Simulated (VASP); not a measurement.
# P (Cmce) in VASP: a series of runs, part 2 of 2

VASP 6.6.1. The steps go on from the part before.

**3. Single point, PBEsol**

Input file POSCAR:

```
P
1.0
    1.6477431241     -5.4650377251      0.0000000000
    1.6477431241      5.4650377251      0.0000000000
    0.0000000000      0.0000000000      4.5436355900
P
4
Direct
    0.9041431300      0.0958568700      0.5888151700
    0.0958568700      0.9041431300      0.4111848300
    0.5958568700      0.4041431300      0.0888151700
    0.4041431300      0.5958568700      0.9111848300
```

Input file INCAR.step1:

```
PREC = Accurate
ENCUT = 520
EDIFF = 1E-6
ISMEAR = -1
SIGMA = 0.05
LREAL = F
LASPH = T
NELM = 80
ALGO = Normal
ISIF = 2
LWAVE = F
LCHARG = T
GGA = PS
NBANDS = 18
```

Input file KPOINTS.step1:

```
Automatic mesh
0
Gamma
  8 8 6
```

Input file INCAR.step2:

```
PREC = Accurate
ENCUT = 520
EDIFF = 1E-6
ISMEAR = -5
SIGMA = 0.05
LREAL = F
LASPH = T
NELM = 80
ALGO = Normal
ISIF = 2
LWAVE = F
LCHARG = F
GGA = PS
LORBIT = 10
NBANDS = 18
NEDOS = 1001
ICHARG = 11
```

Input file KPOINTS.step2:

```
Automatic mesh
0
Gamma
  12 12 9
```

Potentials or basis: VASP PAW PBE potentials, release 64 (P).

Launch:

```
cat potpaw_PBE.64/P/POTCAR > POTCAR
cp INCAR.step1 INCAR
cp KPOINTS.step1 KPOINTS
mpirun -np 1 vasp_std > vasp.out
cp INCAR.step2 INCAR
cp KPOINTS.step2 KPOINTS
mpirun -np 1 vasp_std > vasp.out
```

Run time: 3 min. Hardware: 1 thread of AMD EPYC 9R45 (Zen 5), shared host; peak memory 0.34 GiB.

Results (log left out):

```
Valence electrons inside the program's atomic spheres : P 2.46
```

Levels at points of the mesh, in eV from the valence-band top:
| k point | band 8 | band 9 | band 10 | band 11 | band 12 | band 13 |
| --- | --- | --- | --- | --- | --- | --- |
| (0.00, 0.00, 0.00) | -2.85 | -2.59 | -1.25 | 0.49 | 0.91 | 1.82 |
| (0.50, 0.00, 0.00) | -3.44 | -2.71 | -2.71 | 0.56 | 0.56 | 1.37 |
| (0.50, 0.50, 0.00) | -2.43 | -1.63 | 0.00 | 0.02 | 0.67 | 2.05 |

Caveat: the PAW data sets were made with another functional, which shifts forces and pressure a little.

**4. Equation of state, vdW-DF-cx**

Input file POSCAR.step1:

```
P
1.0
    1.5967489484     -5.2959063297      0.0000000000
    1.5967489484      5.2959063297      0.0000000000
    0.0000000000      0.0000000000      4.4030196480
P
4
Direct
    0.9041431300      0.0958568700      0.5888151700
    0.0958568700      0.9041431300      0.4111848300
    0.5958568700      0.4041431300      0.0888151700
    0.4041431300      0.5958568700      0.9111848300
```

Input file POSCAR.step2:

```
P
1.0
    1.6141062751     -5.3534750391      0.0000000000
    1.6141062751      5.3534750391      0.0000000000
    0.0000000000      0.0000000000      4.4508823070
P
4
Direct
    0.9041431300      0.0958568700      0.5888151700
    0.0958568700      0.9041431300      0.4111848300
    0.5958568700      0.4041431300      0.0888151700
    0.4041431300      0.5958568700      0.9111848300
```

Input file POSCAR.step3:

```
P
1.0
    1.6310981161     -5.4098315494      0.0000000000
    1.6310981161      5.4098315494      0.0000000000
    0.0000000000      0.0000000000      4.4977371429
P
4
Direct
    0.9041431300      0.0958568700      0.5888151700
    0.0958568700      0.9041431300      0.4111848300
    0.5958568700      0.4041431300      0.0888151700
    0.4041431300      0.5958568700      0.9111848300
```

Input file POSCAR.step4:

```
P
1.0
    1.6477431241     -5.4650377251      0.0000000000
    1.6477431241      5.4650377251      0.0000000000
    0.0000000000      0.0000000000      4.5436355900
P
4
Direct
    0.9041431300      0.0958568700      0.5888151700
    0.0958568700      0.9041431300      0.4111848300
    0.5958568700      0.4041431300      0.0888151700
    0.4041431300      0.5958568700      0.9111848300
```

Input file POSCAR.step5:

```
P
1.0
    1.6640584735     -5.5191505287      0.0000000000
    1.6640584735      5.5191505287      0.0000000000
    0.0000000000      0.0000000000      4.5886250069
P
4
Direct
    0.9041431300      0.0958568700      0.5888151700
    0.0958568700      0.9041431300      0.4111848300
    0.5958568700      0.4041431300      0.0888151700
    0.4041431300      0.5958568700      0.9111848300
```

Input file POSCAR.step6:

```
P
1.0
    1.6800600174     -5.5722225395      0.0000000000
    1.6800600174      5.5722225395      0.0000000000
    0.0000000000      0.0000000000      4.6327491080
P
4
Direct
    0.9041431300      0.0958568700      0.5888151700
    0.0958568700      0.9041431300      0.4111848300
    0.5958568700      0.4041431300      0.0888151700
    0.4041431300      0.5958568700      0.9111848300
```

Input file POSCAR.step7:

```
P
1.0
    1.6957624230     -5.6243024043      0.0000000000
    1.6957624230      5.6243024043      0.0000000000
    0.0000000000      0.0000000000      4.6760483383
P
4
Direct
    0.9041431300      0.0958568700      0.5888151700
    0.0958568700      0.9041431300      0.4111848300
    0.5958568700      0.4041431300      0.0888151700
    0.4041431300      0.5958568700      0.9111848300
```

Input file INCAR:

```
SYSTEM = P
AGGAC    = 0.0          
ALGO     = Normal         ! electronic algorithm
EDIFF    = 1E-7           ! SCF threshold, eV
EFERMI   = MIDGAP       
ENCUT    = 680            ! plane-wave cutoff, eV
GGA      = CX             ! functional
GGA_COMPAT= .False.      
ISIF     = 2              ! what is computed and relaxed
ISMEAR   = 0              ! smearing method
KPAR     = 4            
LASPH    = .True.         ! aspherical terms in the spheres
LCHARG   = .False.        ! write CHGCAR
LREAL    = .False.        ! projectors in reciprocal space
LUSE_VDW = .True.       
LWAVE    = .False.        ! write WAVECAR
NELM     = 120            ! most SCF steps
NSW      = 0              ! ionic steps
PREC     = Accurate       ! precision mode
SIGMA    = 0.03           ! smearing width, eV
```

Input file KPOINTS:

```
Automatic mesh
0
Gamma
  11 11 8
  0 0 0
```

Launch:

```
cat potpaw_PBE.64/P/POTCAR > POTCAR
cp POSCAR.step1 POSCAR
mpirun -np 4 vasp_std > vasp.out
cp POSCAR.step2 POSCAR
mpirun -np 4 vasp_std > vasp.out
cp POSCAR.step3 POSCAR
mpirun -np 4 vasp_std > vasp.out
cp POSCAR.step4 POSCAR
mpirun -np 4 vasp_std > vasp.out
cp POSCAR.step5 POSCAR
mpirun -np 4 vasp_std > vasp.out
cp POSCAR.step6 POSCAR
mpirun -np 4 vasp_std > vasp.out
cp POSCAR.step7 POSCAR
mpirun -np 4 vasp_std > vasp.out
```

Run time: 18 min. Hardware: 4 MPI ranks of Intel Xeon 6975P-C (Granite Rapids), shared host; peak memory 0.95 GiB.

It converged, with:

```yaml
Equilibrium_volume: 20.52 Å³/atom
Bulk_modulus_at_fixed_shape_and_positions: 75 GPa
Pressure_derivative_of_the_bulk_modulus: 4.4
```

Energy against volume, from the lowest point:
| volume (Å³/atom) | energy (meV/atom) |
| --- | --- |
| 18.616 | 48.86 |
| 19.230 | 21.14 |
| 19.844 | 5.45 |
| 20.458 | 0.00 |
| 21.071 | 3.27 |
| 21.685 | 13.97 |
| 22.299 | 31.01 |

Caveat: the cell was scaled at fixed shape and fractional positions, which overstates the stiffness of a crystal with free parameters, most of all of layers and chains; the PAW data sets were made with another functional, which shifts forces and pressure a little.
